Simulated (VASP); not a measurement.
HoHgF4:

```
CELL_PARAMETERS angstrom
0.00000 3.62871 3.62871
3.62871 0.00000 3.62871
3.62871 3.62871 0.00000
ATOMIC_POSITIONS crystal
Ho 0.25000 0.25000 0.25000
Hg 0.50000 0.50000 0.50000
F 0.87519 0.87519 0.37442
F 0.37442 0.87519 0.87519
F 0.87519 0.37442 0.87519
F 0.87519 0.87519 0.87519
```

The cell was generated, and may not be a known phase.

```yaml
Program: VASP 6.6.1
Task: relaxation of cell and atoms
Functional: PBE
Potentials_or_basis: VASP PAW PBE potentials, release 64 (Ho_3, Hg, F), 4f in core
Cutoff: 600 eV
k_mesh: 4 × 4 × 4
Occupations: gaussian, width 0.1 eV
Spin: no spin polarisation
```

At the start: pressure -10.0 GPa; volume 15.93 Å³/atom.

Question: Where does the relaxation end?

Answer: Over 3 steps the energy falls by 98.6 meV/atom and the volume is 13.33 Å³/atom (-16.3 %); space group F-43m (No. 216, to 0.1 Å) before and after.

The path:
```tsv
step	energy change (eV)	largest force (eV/Å)	pressure (GPa)	volume (Å³)
1	0.0000	0.1964	-10.00	95.56
2	-0.5697	0.0177	-2.61	82.46
3	-0.5919	0.0334	-0.17	79.95
```

Final structure:
```yaml
crystal:
  lattice:
    - [0.00000, 3.41929, 3.41929]
    - [3.41929, 0.00000, 3.41929]
    - [3.41929, 3.41929, 0.00000]
  atoms:
    - { symbol: Ho, position: [0.25000, 0.25000, 0.25000] }
    - { symbol: Hg, position: [0.50000, 0.50000, 0.50000] }
    - { symbol: F, position: [0.87611, 0.87611, 0.37167] }
    - { symbol: F, position: [0.37167, 0.87611, 0.87611] }
    - { symbol: F, position: [0.87611, 0.37167, 0.87611] }
    - { symbol: F, position: [0.87611, 0.87611, 0.87611] }
```

Caveat: the k points lie up to 0.40 Å⁻¹ apart in the final cell, too coarse for converged energies and pressures of a metal; the volume moved by over 15 % at a fixed basis, so the end points are rough; an odd number of electrons without spin polarisation forces a metal; a magnetic or distorted state may lie lower; the run has no spin polarisation.

The PBE cell relaxation behind this (6 atoms in its input) needed 93 s on one MPI rank of Intel Xeon Platinum 8488C (Sapphire Rapids). Launch command: `mpirun -np 1 vasp_std > vasp.out`. The host was shared, so the time is rough.
